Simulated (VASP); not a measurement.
# TiN (Fm-3m) in VASP: single point with PBE

Aim: the single point of TiN with PBE.

Everything below comes from runs of VASP 6.6.1. Logs are shortened: lines on timing, memory, paths and dates and some standing lists are left out, and cuts for length are marked.

## Step 1: The cell of the first run

It takes space group Fm-3m (No. 225, cubic). Conventional cell: a = 4.247 Å, b = 4.247 Å, c = 4.247 Å, α = 90.00°, β = 90.00°, γ = 90.00°. Ti (site symmetry m-3m) has 6 N at 2.12 Å within 2.8 Å. N (site symmetry m-3m) has 6 Ti at 2.12 Å within 2.8 Å.

## Step 2: Single point, PBE

INCAR

```
SYSTEM = TiN
PREC = Accurate
ENCUT = 600
EDIFF = 1E-6
ISMEAR = 0
SIGMA = 0.1
LREAL = .FALSE.
LASPH = .TRUE.
NELM = 120
ALGO = Normal
ISIF = 2
LWAVE = .FALSE.
LCHARG = .FALSE.
GGA = PE
NBANDS = 16
GGA_COMPAT = .FALSE.
```

KPOINTS

```
regular mesh
0
G
  18 18 18
  0 0 0
```

POSCAR

```
TiN
1.0
    0.0000000000      2.1233522653      2.1233522653
    2.1233522653      0.0000000000      2.1233522653
    2.1233522653      2.1233522653      0.0000000000
Ti N
1 1
Direct
    0.0000000000      0.0000000000      0.0000000000
    0.5000000000      0.5000000000      0.5000000000
```

Potentials or basis: VASP PAW PBE potentials, release 64 (Ti_sv, N).

Command:

```sh
$ cat potpaw_PBE.64/Ti_sv/POTCAR potpaw_PBE.64/N/POTCAR > POTCAR
$ mpirun -np 1 vasp_std > vasp.out
```

OUTCAR:

```text
SYSTEM = TiN
   PREC = Accurate
   ENCUT = 600
   EDIFF = 1E-6
   ISMEAR = 0
   LREAL = .FALSE.
   LASPH = .TRUE.
   NELM = 120
   ISIF = 2
   GGA = PE

 ion  position               nearest neighbor table
   1  0.000  0.000  0.000-   2 2.12   2 2.12   2 2.12   2 2.12   2 2.12   2 2.12
   2  0.500  0.500  0.500-   1 2.12   1 2.12   1 2.12   1 2.12   1 2.12   1 2.12

  LATTYP: Found a face centered cubic cell.
 ALAT       =     4.2467045306

  Lattice vectors:

 A1 = (   0.0000000000,   2.1233522653,   2.1233522653)
 A2 = (   2.1233522653,   0.0000000000,   2.1233522653)
 A3 = (   2.1233522653,   2.1233522653,   0.0000000000)

Analysis of symmetry for initial positions (statically):
=====================================================================
 Subroutine PRICEL returns:
 Original cell was already a primitive cell.

 Routine SETGRP: Setting up the symmetry group for a
 face centered cubic supercell.

 Subroutine GETGRP returns: Found 48 space group operations
 (whereof 48 operations were pure point group operations)
 out of a pool of 48 trial point group operations.

The static configuration has the point symmetry O_h .

Analysis of symmetry for dynamics (positions and initial velocities):
=====================================================================
 Subroutine PRICEL returns:
 Original cell was already a primitive cell.

 Routine SETGRP: Setting up the symmetry group for a
 face centered cubic supercell.

 Subroutine GETGRP returns: Found 48 space group operations
 (whereof 48 operations were pure point group operations)
 out of a pool of 48 trial point group operations.

The dynamic configuration has the point symmetry O_h .

 Subroutine INISYM returns: Found 48 space group operations
 (whereof 48 operations are pure point group operations),
 and found     1 'primitive' translations

----------------------------------------------------------------------------------------

                                     Primitive cell

  volume of cell :      19.1468

  direct lattice vectors                    reciprocal lattice vectors
     0.000000000  2.123352265  2.123352265    -0.235476707  0.235476707  0.235476707
     2.123352265  0.000000000  2.123352265     0.235476707 -0.235476707  0.235476707
     2.123352265  2.123352265  0.000000000     0.235476707  0.235476707 -0.235476707

  length of vectors
     3.002873571  3.002873571  3.002873571     0.407857621  0.407857621  0.407857621

  position of ions in fractional coordinates (direct lattice)
     0.000000000  0.000000000  0.000000000
     0.500000000  0.500000000  0.500000000

[... 78 lines left out ...]
   EDIFFG = 0.1E-04   stopping-criterion for IOM
   NSW    =      0    number of steps for IOM
   IBRION =     -1    ionic relax: 0-MD 1-quasi-New 2-CG
   NFREE  =      0    steps in history (QN), initial steepest desc. (CG)
   ISIF   =      2    stress and relaxation
   ISYM   =      2    0-nonsym 1-usesym 2-fastsym
   POTIM  = 0.5000    time-step for ionic-motion
   TEBEG  =    0.0;   TEEND  =   0.0 temperature during run
   PSTRESS=    0.0 pullay stress
   NELECT =      17.0000    total number of electrons
   NUPDOWN=      -1.0000    fix difference up-down
   EMIN   =  10.00;   EMAX   =-10.00  energy-range for DOS
   EFERMI =   0.00;   METHOD = LEGACY
   ISMEAR =     0;   SIGMA  =   0.10  broadening in eV -4-tet -1-fermi 0-gaus
   EFERMI_NEDOS =   21; number of points for ismear=-14 and -15
   IALGO  =     38    algorithm
   IMIX   =      4    mixing-type and parameters
     AMIX     =   0.40;   BMIX     =  1.00
     AMIX_MAG =   1.60;   BMIX_MAG =  1.00
  volume/ion in A,a.u.               =       9.57        64.60
  Fermi-wavevector in a.u.,A,eV,Ry     =   1.573472  2.973431 33.685507  2.475815
  Thomas-Fermi vector in A             =   2.674752
   LORBIT       =      0    0 simple, 1 ext, 2 COOP (PROOUT), +10 PAW based schemes
   GGA     = PE    functional components
   LHFCALC =     F    Hartree Fock is set to
   AEXX    =    0.0000 exact exchange contribution
   IVDW    =     0    specifies the selected vdW correction
   LEPSILON=     F    determine dielectric tensor
   LRPA    =     F    only Hartree local field effects (RPA)
 non-spin polarized calculation
 Gauss-broadening in eV      SIGMA  =   0.10
  energy-cutoff  :      600.00
  volume of cell :       19.15
 maximum number of plane-waves:       650
   NGX = 11   NGY = 11   NGZ = 11

 number of electron      17.0000002 magnetization

 Free energy of the ion-electron system (eV)
  ---------------------------------------------------
  ext. energy  EPLUGINS =         0.00000000
  ---------------------------------------------------
  free energy    TOTEN  =       -19.63989884 eV

  energy without entropy =      -19.63562235  energy(sigma->0) =      -19.63776060

 E-fermi :  11.4023     XC(G=0): -13.0005

 val. band max:       11.3716081333   @ k =  -0.1667   0.1111   0.0000
 cond. band min:      11.4069219402   @ k =   0.1111   0.0556   0.0000
 fundamental gap:      0.0353138068
 Fermi energy:        11.4023448365

 k-point     1 :       0.0000    0.0000    0.0000
  band No.  band energies     occupation
      1     -46.4746      2.00000
      2     -22.4572      2.00000
      3     -22.4572      2.00000
      4     -22.4572      2.00000
      5      -5.6798      2.00000
      6       9.3613      2.00000
[... 433 lines left out ...]
      3     -22.5047      2.00000
      4     -22.4754      2.00000
      5      -4.6481      2.00000
      6       5.9460      2.00000
[... 8 lines left out ...]
     15      24.3129      0.00000
     16      28.4201      0.00000

 [... further k-points ...]

------------------------ aborting loop because EDIFF is reached ----------------------------------------

  FORCE on cell =-STRESS in cart. coord.  units (eV):
  Direction    XX          YY          ZZ          XY          YZ          ZX
  --------------------------------------------------------------------------------------
  -------------------------------------------------------------------------------------
  Total        0.0433817      0.0433817      0.0433817     -0.0000000     -0.0000000      0.0000000
  in kB        3.6301171      3.6301171      3.6301171     -0.0000000     -0.0000000      0.0000000
  external PRESSURE =       3.6301171 kB  Pullay stress =       0.0000000 kB

 VOLUME and BASIS-vectors are now :
 -----------------------------------------------------------------------------
  energy-cutoff  :      600.00
  volume of cell :       19.15
      direct lattice vectors                 reciprocal lattice vectors
     0.000000000  2.123352265  2.123352265    -0.235476707  0.235476707  0.235476707
     2.123352265  0.000000000  2.123352265     0.235476707 -0.235476707  0.235476707
     2.123352265  2.123352265  0.000000000     0.235476707  0.235476707 -0.235476707

 POSITION                                       TOTAL-FORCE (eV/Angst)
 -----------------------------------------------------------------------------------
      0.00000      0.00000      0.00000         0.000000      0.000000      0.000000
      2.12335      2.12335      2.12335        -0.000000     -0.000000     -0.000000
 -----------------------------------------------------------------------------------
    total drift:                                0.000000     -0.000000     -0.000000

  FREE ENERGIE OF THE ION-ELECTRON SYSTEM (eV)
  ---------------------------------------------------
  free  energy   TOTEN  =       -19.6398988448 eV

  energy  without entropy=      -19.6356223521  energy(sigma->0) =      -19.63776060
```

It took 41 s on 1 thread of Intel Xeon 8481C, shared host; peak memory 0.2 GiB.

What came out:

* Free energy: -19.6399 eV
* Pressure: 0.4 GPa
* Band gap on the k mesh: zero (an odd number of electrons rules out a gap without spin polarisation)

Caveat: an odd number of electrons without spin polarisation forces a metal; a magnetic or distorted state may lie lower.

The gap in the log of VASP goes by the Fermi energy; the results here count the filled bands.